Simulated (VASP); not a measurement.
# Ag2Br in VASP: relaxation of cell and atoms with LDA

Aim: the relaxation of cell and atoms of Ag2Br with LDA.

Everything below comes from runs of VASP 6.6.1. Logs are shortened: lines on timing, memory, paths and dates and some standing lists are left out, and cuts for length are marked.

## Step 1: The cell of the first run

The typed cell holds 3 atoms: a = 4.886 Å, b = 4.886 Å, c = 7.203 Å, α = 90.00°, β = 90.00°, γ = 120.00°.

## Step 2: Relaxation of cell and atoms, LDA

The input, INCAR:

```
SYSTEM = Ag2Br
  PREC = Accurate
  ENCUT = 600
  EDIFF = 1E-6
  ISMEAR = -1
  SIGMA = 0.1
  LREAL = .FALSE.
  LASPH = .TRUE.
  NELM = 80
  ALGO = Normal
  ISIF = 3
  LWAVE = .FALSE.
  LCHARG = .FALSE.
  IBRION = 2
  NSW = 60
  EDIFFG = -0.01
```

The input, KPOINTS:

```
Automatic mesh
0
G
  8 8 5
  0 0 0
```

The input, POSCAR:

```
Ag2Br
1.0
    4.8862980000      0.0000000000      0.0000000000
   -2.4431490000      4.2316630000      0.0000000000
    0.0000000000      0.0000000000      7.2034380000
Br Ag
1 2
Direct
    0.0000000000      0.0000000000      0.0000000000
    0.3333000000      0.6667000000      0.5000000000
    0.6666000000      0.3333000000      0.5000000000
```

Potentials or basis: VASP PAW LDA potentials, release 64 (Br, Ag).

Launch:

```console
> cat potpaw_LDA.64/Br/POTCAR potpaw_LDA.64/Ag/POTCAR > POTCAR
> mpirun -np 1 vasp_std > vasp.out
```

OUTCAR:

```text
SYSTEM = Ag2Br
   PREC = Accurate
   ENCUT = 600
   EDIFF = 1E-6
   ISMEAR = -1
   LREAL = .FALSE.
   LASPH = .TRUE.
   NELM = 80
   ISIF = 3
   IBRION = 2
   NSW = 60
   EDIFFG = -0.01

 ion  position               nearest neighbor table
   1  0.000  0.000  0.000-
   2  0.333  0.667  0.500-   3 2.82   3 2.82   3 2.82
   3  0.667  0.333  0.500-   2 2.82   2 2.82   2 2.82

  LATTYP: Found a hexagonal cell.
 ALAT       =     4.8862980000
 C/A-ratio  =     1.4742117652

  Lattice vectors:

 A1 = (   4.8862980000,   0.0000000000,   0.0000000000)
 A2 = (  -2.4431490000,   4.2316630000,   0.0000000000)
 A3 = (   0.0000000000,   0.0000000000,   7.2034380000)

Analysis of symmetry for initial positions (statically):
=====================================================================
 Subroutine PRICEL returns:
 Original cell was already a primitive cell.

 Routine SETGRP: Setting up the symmetry group for a
 hexagonal supercell.

 Subroutine GETGRP returns: Found  4 space group operations
 (whereof  4 operations were pure point group operations)
 out of a pool of 24 trial point group operations.

The static configuration has the point symmetry C_2v.

Analysis of symmetry for dynamics (positions and initial velocities):
=====================================================================
 Subroutine PRICEL returns:
 Original cell was already a primitive cell.

 Routine SETGRP: Setting up the symmetry group for a
 hexagonal supercell.

 Subroutine GETGRP returns: Found  4 space group operations
 (whereof  4 operations were pure point group operations)
 out of a pool of 24 trial point group operations.

The dynamic configuration has the point symmetry C_2v.

 Subroutine INISYM returns: Found  4 space group operations
 (whereof  4 operations are pure point group operations),
 and found     1 'primitive' translations

----------------------------------------------------------------------------------------

                                     Primitive cell

  volume of cell :     148.9467

  direct lattice vectors                    reciprocal lattice vectors
     4.886298000  0.000000000  0.000000000     0.204653912  0.118156857  0.000000000
    -2.443149000  4.231663000  0.000000000     0.000000000  0.236313714  0.000000000
     0.000000000  0.000000000  7.203438000     0.000000000  0.000000000  0.138822601

  length of vectors
     4.886298000  4.886302158  7.203438000     0.236313915  0.236313714  0.138822601

  position of ions in fractional coordinates (direct lattice)
     0.000000000  0.000000000  0.000000000
     0.333300000  0.666700000  0.500000000
     0.666600000  0.333300000  0.500000000

  ion indices of the primitive-cell ions
   primitive index   ion index
                 1           1
                 2           2
                 3           3

----------------------------------------------------------------------------------------

 KPOINTS: Automatic mesh

Automatic generation of k-mesh.
 Grid dimensions read from file:
 generate k-points for:    8    8    5

 Generating k-lattice:

  Cartesian coordinates                     Fractional coordinates (reciprocal lattice)
     0.025581739  0.014769607  0.000000000     0.125000000  0.000000000  0.000000000
     0.000000000  0.029539214  0.000000000     0.000000000  0.125000000  0.000000000
     0.000000000  0.000000000  0.027764520     0.000000000  0.000000000  0.200000000

  Length of vectors
     0.029539239  0.029539214  0.027764520

  Shift w.r.t. Gamma in fractional coordinates (k-lattice)
     0.000000000  0.000000000  0.000000000

 Subroutine IBZKPT returns following result:
 ===========================================

 Found     63 irreducible k-points:

 Following reciprocal coordinates:
            Coordinates               Weight
  0.000000  0.000000  0.000000      1.000000
  0.125000  0.000000  0.000000      4.000000
  0.000000  0.125000  0.000000      2.000000
  0.250000  0.000000  0.000000      4.000000
  0.000000  0.250000  0.000000      2.000000
  0.375000  0.000000  0.000000      4.000000
[... 16 lines left out ...]
  0.125000  0.000000  0.200000      8.000000
  0.000000  0.125000  0.200000      4.000000
 [... further k-points ...]
   k-points           NKPTS =     63   k-points in BZ     NKDIM =     63   number of bands    NBANDS=     18
   number of dos      NEDOS =    301   number of ions     NIONS =      3
   total plane-waves  NPLWV =  96000
   dimension x,y,z NGX =    40 NGY =   40 NGZ =   60
   dimension x,y,z NGXF=    80 NGYF=   80 NGZF=  120
   ions per type =               1   2
   NGX,Y,Z   is equivalent  to a cutoff of  13.61, 13.61, 13.85 a.u.
   NGXF,Y,Z  is equivalent  to a cutoff of  27.22, 27.22, 27.69 a.u.
 SYSTEM =  Ag2Br
   PREC   = accura    normal or accurate (medium, high low for compatibility)
   ISTART =      0    job   : 0-new  1-cont  2-samecut
   ICHARG =      2    charge: 1-file 2-atom 10-const
   ISPIN  =      1    spin polarized calculation?
   LNONCOLLINEAR =      F non collinear calculations
   LSORBIT =      F    spin-orbit coupling
   LASPH  =      T    aspherical Exc in radial PAW
   ENCUT  =  600.0 eV  44.10 Ry    6.64 a.u.   9.76  9.76 14.39*2*pi/ulx,y,z
   NELM   =     80;   NELMIN=  2; NELMDL= -5     # of ELM steps
   EDIFF  = 0.1E-05   stopping-criterion for ELM
   LREAL  =      F    real-space projection
   EDIFFG = -.1E-01   stopping-criterion for IOM
   NSW    =     60    number of steps for IOM
   IBRION =      2    ionic relax: 0-MD 1-quasi-New 2-CG
   NFREE  =      1    steps in history (QN), initial steepest desc. (CG)
   ISIF   =      3    stress and relaxation
   ISYM   =      2    0-nonsym 1-usesym 2-fastsym
   POTIM  = 0.5000    time-step for ionic-motion
   TEBEG  =    0.0;   TEEND  =   0.0 temperature during run
   PSTRESS=    0.0 pullay stress
   NELECT =      29.0000    total number of electrons
   NUPDOWN=      -1.0000    fix difference up-down
   EMIN   =  10.00;   EMAX   =-10.00  energy-range for DOS
   EFERMI =   0.00;   METHOD = LEGACY
   ISMEAR =    -1;   SIGMA  =   0.10  broadening in eV -4-tet -1-fermi 0-gaus
   EFERMI_NEDOS =   21; number of points for ismear=-14 and -15
   IALGO  =     38    algorithm
   IMIX   =      4    mixing-type and parameters
     AMIX     =   0.40;   BMIX     =  1.00
     AMIX_MAG =   1.60;   BMIX_MAG =  1.00
  volume/ion in A,a.u.               =      49.65       335.05
  Fermi-wavevector in a.u.,A,eV,Ry     =   0.948849  1.793065 12.249528  0.900315
  Thomas-Fermi vector in A             =   2.077077
   LORBIT       =      0    0 simple, 1 ext, 2 COOP (PROOUT), +10 PAW based schemes
   GGA     = CA    functional components
   LHFCALC =     F    Hartree Fock is set to
   AEXX    =    0.0000 exact exchange contribution
   IVDW    =     0    specifies the selected vdW correction
   LEPSILON=     F    determine dielectric tensor
   LRPA    =     F    only Hartree local field effects (RPA)
 conjugate gradient relaxation of ions
 non-spin polarized calculation
  energy-cutoff  :      600.00
  volume of cell :      148.95
 maximum number of plane-waves:      4997
   NGX = 19   NGY = 19   NGZ = 29

--------------------------------------- Ionic step        1  -------------------------------------------

 number of electron      28.9999992 magnetization

 Free energy of the ion-electron system (eV)
  ---------------------------------------------------
  ext. energy  EPLUGINS =         0.00000000
  ---------------------------------------------------
  free energy    TOTEN  =        -5.34181057 eV

  energy without entropy =       -5.16313011  energy(sigma->0) =       -5.25247034

------------------------ aborting loop because EDIFF is reached ----------------------------------------

  FORCE on cell =-STRESS in cart. coord.  units (eV):
  Direction    XX          YY          ZZ          XY          YZ          ZX
  --------------------------------------------------------------------------------------
  -------------------------------------------------------------------------------------
  Total       -3.9038435     -3.9030470     -3.0462429      0.0000000      0.0000000      0.0000000
  in kB      -41.9925386    -41.9839712    -32.7675725      0.0000000      0.0000000      0.0000000
  external PRESSURE =     -38.9146941 kB  Pullay stress =       0.0000000 kB
[... 2132 lines left out ...]
      4       3.1742      2.00000
      5       4.2074      2.00000
      6       4.2177      2.00000
[... 10 lines left out ...]
     17      15.0525      0.00000
     18      17.7908      0.00000

 [... further k-points ...]

[... ionic steps 4 to 26 ...]

--------------------------------------- Ionic step       27  -------------------------------------------

 number of electron      28.9999998 magnetization

------------------------ aborting loop because EDIFF is reached ----------------------------------------

  FORCE on cell =-STRESS in cart. coord.  units (eV):
  Direction    XX          YY          ZZ          XY          YZ          ZX
  --------------------------------------------------------------------------------------
  -------------------------------------------------------------------------------------
  Total        0.1559788      0.1474469      0.2506238      0.0000000      0.0000000      0.0000000
  in kB        4.2414599      4.0094541      6.8150970      0.0000000      0.0000000      0.0000000
  external PRESSURE =       5.0220037 kB  Pullay stress =       0.0000000 kB
[... 59 lines left out ...]
  energy  without entropy=       -8.6528874546  energy(sigma->0) =       -8.66791394

--------------------------------------- Ionic step       29  -------------------------------------------

 number of electron      28.9999998 magnetization

 Free energy of the ion-electron system (eV)
  ---------------------------------------------------
  ext. energy  EPLUGINS =         0.00000000
  ---------------------------------------------------
  free energy    TOTEN  =        -8.68300322 eV

  energy without entropy =       -8.65354757  energy(sigma->0) =       -8.66827539

 E-fermi :   6.8720     XC(G=0): -11.4337

 val. band max:        6.7587901344   @ k =   0.0000   0.5000   0.2000
 cond. band min:       7.0082417729   @ k =   0.1250   0.1250   0.4000
 fundamental gap:      0.2494516385
 Fermi energy:         6.8719739828

 k-point     1 :       0.0000    0.0000    0.0000
  band No.  band energies     occupation
      1      -9.7704      2.00000
      2       0.5757      2.00000
      3       0.5786      2.00000
      4       1.0182      2.00000
      5       1.6985      2.00000
      6       1.7048      2.00000
[... 525 lines left out ...]
  FREE ENERGIE OF THE ION-ELECTRON SYSTEM (eV)
  ---------------------------------------------------
  free  energy   TOTEN  =        -8.6830032164 eV

  energy  without entropy=       -8.6535475673  energy(sigma->0) =       -8.66827539

 reached required accuracy - stopping structural energy minimisation
```

It took 66 min on 1 thread of Oxide Virtual Turin-like, shared host; peak memory 0.39 GiB.

Results:

```
Free energy                           : -8.6830 eV
Relaxed volume                        : 19.78 Å³/atom
Relaxed cell                          : a = 4.670 Å, b = 4.675 Å, c = 3.137 Å, α = 90.00°, β = 90.00°, γ = 119.97°
Space group after relaxing (to 0.1 Å) : P6/mmm (No. 191)
Pressure after relaxing               : 0.0 GPa
Largest force after relaxing          : 0.003 eV/Å
Band gap on the k mesh                : zero (an odd number of electrons rules out a gap without spin polarisation)
```

Forces in eV/Å, atoms in the order of the input:
```
Br   0.000  0.000  0.000
Ag   0.000  0.003  0.000
Ag   0.000 -0.003  0.000
```

Final structure:
```
CELL_PARAMETERS angstrom
4.67043 0.00000 0.00000
-2.33522 4.05000 0.00000
0.00000 0.00000 3.13692
ATOMIC_POSITIONS crystal
Br 0.99999 0.00000 0.00000
Ag 0.33333 0.66675 0.50000
Ag 0.66658 0.33325 0.50000
```

Caveat: the volume moved by over 15 % at a fixed basis, so the end points are rough.

The gap in the log of VASP goes by the Fermi energy; the results here count the filled bands.